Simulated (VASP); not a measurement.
Input of a VASP 6.6.1 run:

The input POSCAR:

```
Ni
1.0
    0.0000000000      2.5461732853      2.5461732853
    2.5461732853      0.0000000000      2.5461732853
    2.5461732853      2.5461732853      0.0000000000
Ni
2
Direct
    0.1250000000      0.1250000000      0.1250000000
    0.8750000000      0.8750000000      0.8750000000
```

Contents of INCAR.step1:

```
ALGO = Normal
EDIFF = 1E-4
ENCUT = 520
GGA = PE
ISMEAR = -1
ISPIN = 2
LASPH = T
LCHARG = F
LMAXMIX = 4
LREAL = F
LWAVE = T
MAGMOM = 0.93 0.93
NBANDS = 21
NELM = 150
PREC = Accurate
SIGMA = 0.05
```

INCAR.step2

```
ALGO = Normal
EDIFF = 1E-6
ENCUT = 520
ISIF = 2
ISMEAR = -1
ISPIN = 2
ISTART = 1
LASPH = T
LCHARG = T
LELF = T
LMAXMIX = 4
LMIXTAU = T
LORBIT = 11
LREAL = F
LVHAR = T
LWAVE = F
MAGMOM = 0.93 0.93
METAGGA = R2SCAN
NBANDS = 21
NELM = 150
PREC = Accurate
SIGMA = 0.05
```

The input KPOINTS:

```
k-points
0
Gamma
  12 12 12
```

Potentials or basis: VASP PAW PBE potentials, release 64 (Ni).

Launch:

```console
$ cat potpaw_PBE.64/Ni/POTCAR > POTCAR
$ cp INCAR.step1 INCAR
$ mpirun -np 1 vasp_std > vasp.out
$ cp INCAR.step2 INCAR
$ mpirun -np 1 vasp_std > vasp.out
```

(1) Predict the pressure.

(2) Predict the site moments.

(3) Predict the net moment.

Results:

(1) -3.6 GPa.

(2) Ni +0.86 μB.

(3) 1.70 μB per cell.

Caveat: the cell stands under tension; the PAW data sets were made with another functional, which shifts forces and pressure a little.

The r2SCAN single point behind this (2 atoms in its input) took 2.9 min (wall time) on one MPI rank of Intel Xeon 6975P-C (Granite Rapids). The host was shared with other jobs, which can slow a run.
